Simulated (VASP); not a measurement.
# GaO (P4/mmm) in VASP: relaxation of cell and atoms with PBE

Aim: the relaxation of cell and atoms of GaO with PBE.

All numbers are computed with VASP 6.6.1; they aren't measurements. Logs are shortened: lines on timing, memory, paths and dates and some standing lists are left out, and cuts for length are marked.

## Step 1: The cell of the first run

The typed cell holds 2 atoms: a = 2.835 Å, b = 2.835 Å, c = 2.831 Å, α = 90.00°, β = 90.00°, γ = 90.00°.

The cell was generated, and may not be a known phase.

## Step 2: Relaxation of cell and atoms, PBE

Input file INCAR:

```
  PREC = Accurate
  ENCUT = 600
  EDIFF = 1E-7
  ISMEAR = 0
  SIGMA = 0.1
  LREAL = False
  LASPH = True
  NELM = 80
  ALGO = Normal
  ISIF = 3
  LWAVE = False
  LCHARG = False
  GGA = PE
  IBRION = 2
  NSW = 100
  EDIFFG = -0.01
```

Input file KPOINTS:

```
regular mesh
0
Gamma
  20 20 20
```

Input file POSCAR:

```
GaO
1.0
    2.8347806213      0.0000000000      0.0000000000
    0.0000000000      2.8347806213      0.0000000000
    0.0000000000      0.0000000000      2.8310145062
Ga O
1 1
Direct
    0.0000000000      0.0000000000      0.0000000000
    0.5000000000      0.5000000000      0.5000000000
```

Potentials or basis: VASP PAW PBE potentials, release 64 (Ga_d, O).

Command:

```bash
$ cat potpaw_PBE.64/Ga_d/POTCAR potpaw_PBE.64/O/POTCAR > POTCAR
$ mpirun -np 1 vasp_std > vasp.out
```

OUTCAR:

```text
PREC = Accurate
   ENCUT = 600
   EDIFF = 1E-7
   ISMEAR = 0
   LREAL = False
   LASPH = True
   NELM = 80
   ISIF = 3
   GGA = PE
   IBRION = 2
   NSW = 100
   EDIFFG = -0.01

 ion  position               nearest neighbor table
   1  0.000  0.000  0.000-
   2  0.500  0.500  0.500-

  LATTYP: Found a simple tetragonal cell.
 ALAT       =     2.8347806213
 C/A-ratio  =     0.9986714615

  Lattice vectors:

 A1 = (   2.8347806213,   0.0000000000,   0.0000000000)
 A2 = (   0.0000000000,   2.8347806213,   0.0000000000)
 A3 = (   0.0000000000,   0.0000000000,   2.8310145062)

Analysis of symmetry for initial positions (statically):
=====================================================================
 Subroutine PRICEL returns:
 Original cell was already a primitive cell.

 Routine SETGRP: Setting up the symmetry group for a
 simple tetragonal supercell.

 Subroutine GETGRP returns: Found 16 space group operations
 (whereof 16 operations were pure point group operations)
 out of a pool of 16 trial point group operations.

The static configuration has the point symmetry D_4h.

Analysis of symmetry for dynamics (positions and initial velocities):
=====================================================================
 Subroutine PRICEL returns:
 Original cell was already a primitive cell.

 Routine SETGRP: Setting up the symmetry group for a
 simple tetragonal supercell.

 Subroutine GETGRP returns: Found 16 space group operations
 (whereof 16 operations were pure point group operations)
 out of a pool of 16 trial point group operations.

The dynamic configuration has the point symmetry D_4h.

 Subroutine INISYM returns: Found 16 space group operations
 (whereof 16 operations are pure point group operations),
 and found     1 'primitive' translations

----------------------------------------------------------------------------------------

                                     Primitive cell

  volume of cell :      22.7500

  direct lattice vectors                    reciprocal lattice vectors
     2.834780621  0.000000000  0.000000000     0.352760984  0.000000000  0.000000000
     0.000000000  2.834780621  0.000000000     0.000000000  0.352760984  0.000000000
     0.000000000  0.000000000  2.831014506     0.000000000  0.000000000  0.353230264

  length of vectors
     2.834780621  2.834780621  2.831014506     0.352760984  0.352760984  0.353230264

  position of ions in fractional coordinates (direct lattice)
     0.000000000  0.000000000  0.000000000
     0.500000000  0.500000000  0.500000000

  ion indices of the primitive-cell ions
   primitive index   ion index
                 1           1
                 2           2

----------------------------------------------------------------------------------------

 KPOINTS: regular mesh

Automatic generation of k-mesh.
 Grid dimensions read from file:
 generate k-points for:   20   20   20

 Generating k-lattice:

  Cartesian coordinates                     Fractional coordinates (reciprocal lattice)
     0.017638049  0.000000000  0.000000000     0.050000000  0.000000000  0.000000000
     0.000000000  0.017638049  0.000000000     0.000000000  0.050000000  0.000000000
     0.000000000  0.000000000  0.017661513     0.000000000  0.000000000  0.050000000

  Length of vectors
     0.017638049  0.017638049  0.017661513

  Shift w.r.t. Gamma in fractional coordinates (k-lattice)
[... 59 lines left out ...]
   ISYM   =      2    0-nonsym 1-usesym 2-fastsym
   POTIM  = 0.5000    time-step for ionic-motion
   TEBEG  =    0.0;   TEEND  =   0.0 temperature during run
   PSTRESS=    0.0 pullay stress
   NELECT =      19.0000    total number of electrons
   NUPDOWN=      -1.0000    fix difference up-down
   EMIN   =  10.00;   EMAX   =-10.00  energy-range for DOS
   EFERMI =   0.00;   METHOD = LEGACY
   ISMEAR =     0;   SIGMA  =   0.10  broadening in eV -4-tet -1-fermi 0-gaus
   EFERMI_NEDOS =   21; number of points for ismear=-14 and -15
   IALGO  =     38    algorithm
   IMIX   =      4    mixing-type and parameters
     AMIX     =   0.40;   BMIX     =  1.00
     AMIX_MAG =   1.60;   BMIX_MAG =  1.00
  volume/ion in A,a.u.               =      11.37        76.76
  Fermi-wavevector in a.u.,A,eV,Ry     =   1.541697  2.913385 32.338731  2.376830
  Thomas-Fermi vector in A             =   2.647606
   LORBIT       =      0    0 simple, 1 ext, 2 COOP (PROOUT), +10 PAW based schemes
   GGA     = PE    functional components
   LHFCALC =     F    Hartree Fock is set to
   AEXX    =    0.0000 exact exchange contribution
   IVDW    =     0    specifies the selected vdW correction
   LEPSILON=     F    determine dielectric tensor
   LRPA    =     F    only Hartree local field effects (RPA)
 conjugate gradient relaxation of ions
 non-spin polarized calculation
 Gauss-broadening in eV      SIGMA  =   0.10
  energy-cutoff  :      600.00
  volume of cell :       22.75
 maximum number of plane-waves:       780
 NGX is ok and might be reduce to    24

--------------------------------------- Ionic step        1  -------------------------------------------

 number of electron      19.0000007 magnetization

 Free energy of the ion-electron system (eV)
  ---------------------------------------------------
  ext. energy  EPLUGINS =         0.00000000
  ---------------------------------------------------
  free energy    TOTEN  =        -8.64073782 eV

  energy without entropy =       -8.63651131  energy(sigma->0) =       -8.63862456

------------------------ aborting loop because EDIFF is reached ----------------------------------------

  FORCE on cell =-STRESS in cart. coord.  units (eV):
  Direction    XX          YY          ZZ          XY          YZ          ZX
  --------------------------------------------------------------------------------------
  -------------------------------------------------------------------------------------
  Total        0.0056510      0.0056510      0.0514802      0.0000000      0.0000000      0.0000000
  in kB        0.3979732      0.3979732      3.6255181      0.0000000      0.0000000      0.0000000
  external PRESSURE =       1.4738215 kB  Pullay stress =       0.0000000 kB

 VOLUME and BASIS-vectors are now :
 -----------------------------------------------------------------------------
  energy-cutoff  :      600.00
  volume of cell :       22.75
      direct lattice vectors                 reciprocal lattice vectors
     2.834780621  0.000000000  0.000000000     0.352760984  0.000000000  0.000000000
     0.000000000  2.834780621  0.000000000     0.000000000  0.352760984  0.000000000
     0.000000000  0.000000000  2.831014506     0.000000000  0.000000000  0.353230264

 POSITION                                       TOTAL-FORCE (eV/Angst)
 -----------------------------------------------------------------------------------
      0.00000      0.00000      0.00000         0.000000      0.000000      0.000000
      1.41739      1.41739      1.41551         0.000000      0.000000      0.000000
 -----------------------------------------------------------------------------------
    total drift:                                0.000000      0.000000     -0.000000

  FREE ENERGIE OF THE ION-ELECTRON SYSTEM (eV)
  ---------------------------------------------------
  free  energy   TOTEN  =        -8.6407378165 eV

  energy  without entropy=       -8.6365113128  energy(sigma->0) =       -8.63862456

--------------------------------------- Ionic step        2  -------------------------------------------

 number of electron      19.0000008 magnetization

 Free energy of the ion-electron system (eV)
  ---------------------------------------------------
  ext. energy  EPLUGINS =         0.00000000
  ---------------------------------------------------
  free energy    TOTEN  =        -8.64077008 eV

  energy without entropy =       -8.63654182  energy(sigma->0) =       -8.63865595

 E-fermi :   6.3455     XC(G=0): -12.0600

 val. band max:        6.3388660056   @ k =   0.3500   0.2500   0.3500
 cond. band min:       6.3473798768   @ k =   0.4000   0.3000   0.2000
 fundamental gap:      0.0085138712
 Fermi energy:         6.3455066874

 k-point     1 :       0.0000    0.0000    0.0000
  band No.  band energies     occupation
      1     -13.1461      2.00000
      2      -8.8609      2.00000
      3      -8.8606      2.00000
      4      -8.4692      2.00000
      5      -8.4691      2.00000
      6      -8.4691      2.00000
      7       0.9502      2.00000
      8       3.3627      2.00000
      9       3.3627      2.00000
     10       3.3656      2.00000
     11      16.2474      0.00000
     12      16.2517      0.00000
     13      17.5882      0.00000
[... 354 lines left out ...]
  band No.  band energies     occupation
      1     -12.7721      2.00000
      2      -8.8334      2.00000
      3      -8.7630      2.00000
      4      -8.5199      2.00000
      5      -8.5132      2.00000
      6      -8.4767      2.00000
      7      -0.5469      2.00000
      8       2.8791      2.00000
      9       3.6692      2.00000
     10       5.1449      2.00000
     11      12.9578      0.00000
     12      15.0550      0.00000
     13      17.2758      0.00000

 [... further k-points ...]

------------------------ aborting loop because EDIFF is reached ----------------------------------------

  FORCE on cell =-STRESS in cart. coord.  units (eV):
  Direction    XX          YY          ZZ          XY          YZ          ZX
  --------------------------------------------------------------------------------------
  -------------------------------------------------------------------------------------
  Total       -0.0066590     -0.0066590      0.0007637      0.0000000      0.0000000      0.0000000
  in kB       -0.4682541     -0.4682541      0.0537033      0.0000000      0.0000000      0.0000000
  external PRESSURE =      -0.2942683 kB  Pullay stress =       0.0000000 kB

 VOLUME and BASIS-vectors are now :
 -----------------------------------------------------------------------------
  energy-cutoff  :      600.00
  volume of cell :       22.78
      direct lattice vectors                 reciprocal lattice vectors
     2.835167028  0.000000000  0.000000000     0.352712905  0.000000000 -0.000000000
     0.000000000  2.835167028  0.000000000     0.000000000  0.352712905 -0.000000000
     0.000000000  0.000000000  2.834529979     0.000000000  0.000000000  0.352792176

 POSITION                                       TOTAL-FORCE (eV/Angst)
 -----------------------------------------------------------------------------------
      0.00000      0.00000      0.00000         0.000000      0.000000      0.000000
      1.41758      1.41758      1.41726        -0.000000     -0.000000      0.000000
 -----------------------------------------------------------------------------------
    total drift:                                0.000000      0.000000     -0.000000

  FREE ENERGIE OF THE ION-ELECTRON SYSTEM (eV)
  ---------------------------------------------------
  free  energy   TOTEN  =        -8.6407700777 eV

  energy  without entropy=       -8.6365418157  energy(sigma->0) =       -8.63865595

 reached required accuracy - stopping structural energy minimisation
```

Run time: 6.6 min. Hardware: 1 thread of Intel Xeon 8259CL, shared host; peak memory 0.39 GiB.

Results:

* Free energy: -8.6408 eV
* Relaxed volume: 11.39 Å³/atom
* Relaxed cell: a = 2.835 Å, b = 2.835 Å, c = 2.835 Å, α = 90.00°, β = 90.00°, γ = 90.00°
* Space group after relaxing (to 0.1 Å): Pm-3m (No. 221)
* Energy gained by relaxing: 0.0 meV/atom
* Ionic steps: 2
* Pressure after relaxing: 0.0 GPa
* Band gap on the k mesh: zero (an odd number of electrons rules out a gap without spin polarisation)

Final structure:
```
Ga O
1.0
     2.83517    0.00000    0.00000
     0.00000    2.83517    0.00000
     0.00000    0.00000    2.83453
Ga O
1 1
Direct
  0.00000 0.00000 0.00000
  0.50000 0.50000 0.50000
```

Levels at points of the mesh, in eV from the Fermi level:
| k point | band 6 | band 7 | band 8 | band 9 | band 10 | band 11 | band 12 | band 13 |
| --- | --- | --- | --- | --- | --- | --- | --- | --- |
| (0.00, 0.00, 0.00) | -14.81 | -5.40 | -2.98 | -2.98 | -2.98 | 9.90 | 9.91 | 11.24 |
| (0.50, 0.00, 0.00) | -14.80 | -8.91 | -2.22 | -2.21 | 0.96 | 1.88 | 10.08 | 10.09 |
| (0.50, 0.50, 0.00) | -14.65 | -6.27 | -6.27 | -2.70 | -2.00 | 5.60 | 5.60 | 11.27 |
| (0.00, 0.00, 0.50) | -14.80 | -8.91 | -2.22 | -2.22 | 0.96 | 1.88 | 10.08 | 10.08 |
| (0.50, 0.00, 0.50) | -14.65 | -6.27 | -6.27 | -2.70 | -2.00 | 5.60 | 5.60 | 11.26 |
| (0.50, 0.50, 0.50) | -14.71 | -4.15 | -4.15 | -4.15 | 1.65 | 1.65 | 1.65 | 1.96 |

Caveat: an odd number of electrons without spin polarisation forces a metal; a magnetic or distorted state may lie lower.
